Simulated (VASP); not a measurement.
# MgSi10N16 (a cell with a defect) in VASP: further runs

MgSi10N16 (a cell with a defect) is run at these levels: PBE, LDA; tasks: single point.

Program: VASP 6.6.1. These are calculated values, not measurements. Logs are shortened: lines on timing, memory, paths and dates and some standing lists are left out, and cuts for length are marked.

**1. The cell of the first run**

The cell holds a defect, 27 atoms: a = 7.663 Å, b = 7.663 Å, c = 5.852 Å, α = 90.00°, β = 90.00°, γ = 120.00°.

**2. Single point, PBE**

Contents of INCAR:

```
PREC = Accurate
ENCUT = 520
EDIFF = 1E-6
ISMEAR = -1
SIGMA = 0.01
LREAL = F
LASPH = T
NELM = 120
ALGO = Normal
ISIF = 2
LWAVE = F
LCHARG = F
GGA = PE
NBANDS = 80
NELECT = 126.0
GGA_COMPAT = F
```

Contents of KPOINTS:

```
Automatic mesh
0
Gamma
  1 1 1
  0.25 0.25 0.25
```

Contents of POSCAR:

```
MgSi10N16
1.0
    7.6633664400      0.0000000000      0.0000000000
   -3.8316832200      6.6366700100      0.0000000000
    0.0000000000      0.0000000000      5.8523085700
Si Mg N
10 1 16
Direct
    0.2150637757      0.8370768448      0.3837709421
    0.8252685444      0.5847785337      0.1263419751
    0.1778556848      0.4191255075      0.3713783257
    0.5565377748      0.7063668297      0.3752110424
    0.7720497266      0.1630502851      0.1313869598
    0.2229450434      0.8329954559      0.8727373301
    0.8130691898      0.5760846137      0.6312469776
    0.1821842398      0.4062318762      0.8643859880
    0.5901883192      0.7606977687      0.8741829995
    0.7592905658      0.1628816578      0.6187167459
    0.4135428406      0.2386650428      0.1416496922
    0.3161361197      0.6801947929      0.3755723693
    0.6985788650      0.3338067416      0.1352465003
    0.9565018181      0.6655003250      0.3812075146
    0.2647757446      0.9506526817      0.1277780591
    0.6811557451      0.7051402020      0.1181073159
    0.3968024514      0.4182039107      0.3684656488
    0.0380163317      0.3145705788      0.1204547442
    0.6957617442      0.0089985029      0.3742801552
    0.3308875950      0.6714711965      0.8738417395
    0.6790161343      0.3272579441      0.6310405414
    0.9638721172      0.6609866424      0.8757563803
    0.2773842318      0.9643825404      0.6295176619
    0.6800797400      0.7070269943      0.6310712690
    0.3549187459      0.3366170757      0.8623995990
    0.0307841435      0.3160049272      0.6157730575
    0.7019895049      0.0227501406      0.8758191141
```

Potentials or basis: VASP PAW PBE potentials, release 64 (Si, Mg, N).

Run with:

```sh
cat potpaw_PBE.64/Si/POTCAR potpaw_PBE.64/Mg/POTCAR potpaw_PBE.64/N/POTCAR > POTCAR
mpirun -np 1 vasp_std > vasp.out
```

OUTCAR:

```text
PREC = Accurate
   ENCUT = 520
   EDIFF = 1E-6
   ISMEAR = -1
   LREAL = F
   LASPH = T
   NELM = 120
   ISIF = 2
   GGA = PE
   NELECT = 126.0

 ion  position               nearest neighbor table
   1  0.215  0.837  0.384-  23 1.67  15 1.68  12 1.73  14 1.75   6 2.86   6 2.99  11 3.02   2 3.03
                             7 3.07   3 3.07
   2  0.825  0.585  0.126-  13 1.67  14 1.73  22 1.73  16 1.76   7 2.90  11 2.94   7 2.96   4 3.02
                             1 3.03   5 3.05   6 3.05   9 3.11
   3  0.178  0.419  0.371-  17 1.68  12 1.73  26 1.75  18 1.76   4 2.62   8 2.89   8 2.97   5 3.06
                             1 3.07  11 3.08
   4  0.557  0.706  0.375-  12 1.75  24 1.77  16 1.78  17 1.92  19 2.01   3 2.62   9 2.94   9 2.95
                             7 3.01   2 3.02
   5  0.772  0.163  0.131-  13 1.66  19 1.75  27 1.76  18 1.77  10 2.85  10 3.00   2 3.05   3 3.06
                             9 3.07  11 3.08
   6  0.223  0.833  0.873-  23 1.67  15 1.69  22 1.75  20 1.80   1 2.86   1 2.99   2 3.05   7 3.09
                            11 3.12   8 3.13   9 3.13
   7  0.813  0.576  0.631-  21 1.65  22 1.75  14 1.75  24 1.75   2 2.90   2 2.96  10 2.98   4 3.01
                             9 3.06   1 3.07   6 3.09
   8  0.182  0.406  0.864-  25 1.66  20 1.77  26 1.77  18 1.78   3 2.89   9 2.94   3 2.97  11 3.11
                             6 3.13
   9  0.590  0.761  0.874-  24 1.72  16 1.73  27 1.75  20 1.75   4 2.94   8 2.94   4 2.95   7 3.06
                             5 3.07  10 3.07   2 3.11   6 3.13
  10  0.759  0.163  0.619-  21 1.66  19 1.76  27 1.77  26 1.81   5 2.85   7 2.98   5 3.00   9 3.07

  11  0.414  0.239  0.142-  15 1.91  13 1.93  25 1.94  17 1.96   2 2.94   1 3.02   5 3.08   3 3.08
                             8 3.11   6 3.12
  12  0.316  0.680  0.376-   1 1.73   3 1.73   4 1.75
  13  0.699  0.334  0.135-   5 1.66   2 1.67  11 1.93
  14  0.957  0.666  0.381-   2 1.73   1 1.75   7 1.75
  15  0.265  0.951  0.128-   1 1.68   6 1.69  11 1.91
  16  0.681  0.705  0.118-   9 1.73   2 1.76   4 1.78
  17  0.397  0.418  0.368-   3 1.68   4 1.92  11 1.96
  18  0.038  0.315  0.120-   3 1.76   5 1.77   8 1.78
  19  0.696  0.009  0.374-   5 1.75  10 1.76   4 2.01
  20  0.331  0.671  0.874-   9 1.75   8 1.77   6 1.80
  21  0.679  0.327  0.631-   7 1.65  10 1.66
  22  0.964  0.661  0.876-   2 1.73   7 1.75   6 1.75
  23  0.277  0.964  0.630-   1 1.67   6 1.67
  24  0.680  0.707  0.631-   9 1.72   7 1.75   4 1.77
  25  0.355  0.337  0.862-   8 1.66  11 1.94
  26  0.031  0.316  0.616-   3 1.75   8 1.77  10 1.81
  27  0.702  0.023  0.876-   9 1.75   5 1.76  10 1.77

  LATTYP: Found a hexagonal cell.
 ALAT       =     7.6633664400
 C/A-ratio  =     0.7636733302

  Lattice vectors:

[... 168 lines left out ...]
   ISYM   =      2    0-nonsym 1-usesym 2-fastsym
   POTIM  = 0.5000    time-step for ionic-motion
   TEBEG  =    0.0;   TEEND  =   0.0 temperature during run
   PSTRESS=    0.0 pullay stress
   NELECT =     126.0000    total number of electrons
   NUPDOWN=      -1.0000    fix difference up-down
   EMIN   =  10.00;   EMAX   =-10.00  energy-range for DOS
   EFERMI =   0.00;   METHOD = LEGACY
   ISMEAR =    -1;   SIGMA  =   0.01  broadening in eV -4-tet -1-fermi 0-gaus
   EFERMI_NEDOS =   21; number of points for ismear=-14 and -15
   IALGO  =     38    algorithm
   IMIX   =      4    mixing-type and parameters
     AMIX     =   0.40;   BMIX     =  1.00
     AMIX_MAG =   1.60;   BMIX_MAG =  1.00
  volume/ion in A,a.u.               =      11.02        74.39
  Fermi-wavevector in a.u.,A,eV,Ry     =   1.229229  2.322905 20.558444  1.511003
  Thomas-Fermi vector in A             =   2.364124
   LORBIT       =      0    0 simple, 1 ext, 2 COOP (PROOUT), +10 PAW based schemes
   GGA     = PE    functional components
   LHFCALC =     F    Hartree Fock is set to
   AEXX    =    0.0000 exact exchange contribution
   IVDW    =     0    specifies the selected vdW correction
   LEPSILON=     F    determine dielectric tensor
   LRPA    =     F    only Hartree local field effects (RPA)
 non-spin polarized calculation
  energy-cutoff  :      520.00
  volume of cell :      297.64
 maximum number of plane-waves:      8005
 NGX is ok and might be reduce to    60
   NGX = 29   NGY = 29   NGZ = 21

 number of electron     126.0000002 magnetization

 Free energy of the ion-electron system (eV)
  ---------------------------------------------------
  ext. energy  EPLUGINS =         0.00000000
  ---------------------------------------------------
  free energy    TOTEN  =      -180.77801538 eV

  energy without entropy =     -180.77746777  energy(sigma->0) =     -180.77774157

 E-fermi :   5.8199     XC(G=0): -10.6340

 val. band max:        5.7747864919   @ k =  -0.2500  -0.2500   0.2500
 cond. band min:       5.8634843259   @ k =  -0.2500  -0.2500   0.2500
 fundamental gap:      0.0886978340
 Fermi energy:         5.8199115515

 k-point     1 :       0.2500    0.2500    0.2500
  band No.  band energies     occupation
      1     -12.1091      2.00000
      2     -11.6627      2.00000
      3     -11.1428      2.00000
      4     -10.8427      2.00000
      5     -10.4456      2.00000
      6     -10.1100      2.00000
[... 457 lines left out ...]
     74      12.0395      0.00000
     75      12.2562      0.00000
 [bands above 75 left out]

------------------------ aborting loop because EDIFF is reached ----------------------------------------

  FORCE on cell =-STRESS in cart. coord.  units (eV):
  Direction    XX          YY          ZZ          XY          YZ          ZX
  --------------------------------------------------------------------------------------
  -------------------------------------------------------------------------------------
  Total       59.9038604     54.2156075     40.1447751     -1.0463431     -0.9116852     -0.0959580
  in kB      322.4544384    291.8353369    216.0939348     -5.6323243     -4.9074789     -0.5165288
  external PRESSURE =     276.7945700 kB  Pullay stress =       0.0000000 kB

 VOLUME and BASIS-vectors are now :
 -----------------------------------------------------------------------------
  energy-cutoff  :      520.00
  volume of cell :      297.64
      direct lattice vectors                 reciprocal lattice vectors
     7.663366440  0.000000000  0.000000000     0.130490954  0.075338988  0.000000000
    -3.831683220  6.636670010  0.000000000     0.000000000  0.150677975  0.000000000
     0.000000000  0.000000000  5.852308570     0.000000000  0.000000000  0.170872740

 POSITION                                       TOTAL-FORCE (eV/Angst)
 -----------------------------------------------------------------------------------
     -1.55930      5.55540      2.24595         0.049735     -0.025718      0.278203
      4.08365      3.88098      0.73939        -0.026748      0.127152     -0.029997
     -0.24298      2.78160      2.17342        -0.089749      0.071823     -0.011994
      1.55838      4.68792      2.19585        -0.047369     -0.056971      0.010887
      5.29174      1.08211      0.76892         0.189900     -0.068517     -0.015709
     -1.48327      5.52832      5.10753         0.007446     -0.025341     -0.178241
[... 19 lines left out ...]
     -0.97492      2.09722      3.60369        -0.082783     -0.070174      0.243371
      5.29243      0.15099      5.12556        -0.009169      0.130181     -0.010744
 -----------------------------------------------------------------------------------
    total drift:                               -0.000459     -0.000806     -0.000081

  FREE ENERGIE OF THE ION-ELECTRON SYSTEM (eV)
  ---------------------------------------------------
  free  energy   TOTEN  =      -180.7780153802 eV

  energy  without entropy=     -180.7774677687  energy(sigma->0) =     -180.77774157
```

OSZICAR:

```text
N       E                     dE             d eps       ncg     rms          rms(c)
DAV:   1     0.675490398670E+03    0.67549E+03   -0.63007E+04   960   0.146E+03
DAV:   2    -0.160514201148E+03   -0.83600E+03   -0.81105E+03  1224   0.309E+02
DAV:   3    -0.216119680430E+03   -0.55605E+02   -0.55091E+02  1144   0.853E+01
DAV:   4    -0.217344749736E+03   -0.12251E+01   -0.12210E+01  1232   0.130E+01
[... 13 lines left out ...]
DAV:  18    -0.180777988665E+03    0.30275E-04   -0.98221E-04  1200   0.674E-02    0.249E-02
DAV:  19    -0.180778023746E+03   -0.35081E-04   -0.24602E-04  1080   0.360E-02    0.320E-02
DAV:  20    -0.180778014962E+03    0.87843E-05   -0.54262E-05  1152   0.194E-02    0.131E-02
DAV:  21    -0.180778014904E+03    0.58348E-07   -0.20421E-05  1104   0.108E-02    0.315E-03
DAV:  22    -0.180778015380E+03   -0.47645E-06   -0.17012E-06   744   0.514E-03
   1 F= -.18077802E+03 E0= -.18077774E+03  d E =-.547612E-03
```

It took 4.5 min on 1 thread of Intel Xeon (Emerald Rapids), shared host; peak memory 0.46 GiB.

Results:

```
Free energy   : -180.7780 eV
Largest force : 0.284 eV/Å
```

Forces on the atoms (eV/Å):
```
Si   0.050 -0.026  0.278
Si  -0.027  0.127 -0.030
Si  -0.090  0.072 -0.012
Si  -0.047 -0.057  0.011
Si   0.190 -0.069 -0.016
Si   0.007 -0.025 -0.178
Si  -0.020  0.062 -0.116
Si   0.008  0.080 -0.011
Si  -0.006 -0.160  0.043
Si   0.106 -0.023 -0.064
Mg  -0.034  0.021  0.016
N    0.015 -0.054  0.054
N    0.014  0.025 -0.135
N    0.007  0.034 -0.003
N    0.038  0.005 -0.049
N    0.010  0.005  0.029
N    0.209 -0.120 -0.053
N   -0.119 -0.105  0.163
N   -0.018  0.129 -0.051
N   -0.151 -0.006  0.080
N   -0.006  0.028 -0.165
N    0.015  0.015  0.013
N    0.037 -0.090 -0.062
N   -0.020 -0.028  0.006
N   -0.078  0.099  0.019
N   -0.083 -0.070  0.243
N   -0.009  0.130 -0.011
```

Levels at points of the mesh, in eV from the Fermi level:
| k point | band 59 | band 60 | band 61 | band 62 | band 63 | band 64 | band 65 | band 66 | band 67 | band 68 |
| --- | --- | --- | --- | --- | --- | --- | --- | --- | --- | --- |
| (0.25, 0.25, 0.25) | -0.91 | -0.63 | -0.35 | -0.25 | -0.14 | 0.17 | 4.68 | 4.85 | 5.07 | 5.13 |

Caveat: the cell carries a net charge on a neutralising background, which shifts energy and pressure; the cell is charged against a uniform background, so pressure and absolute levels hang on convention.

[end of part 1 of 2]
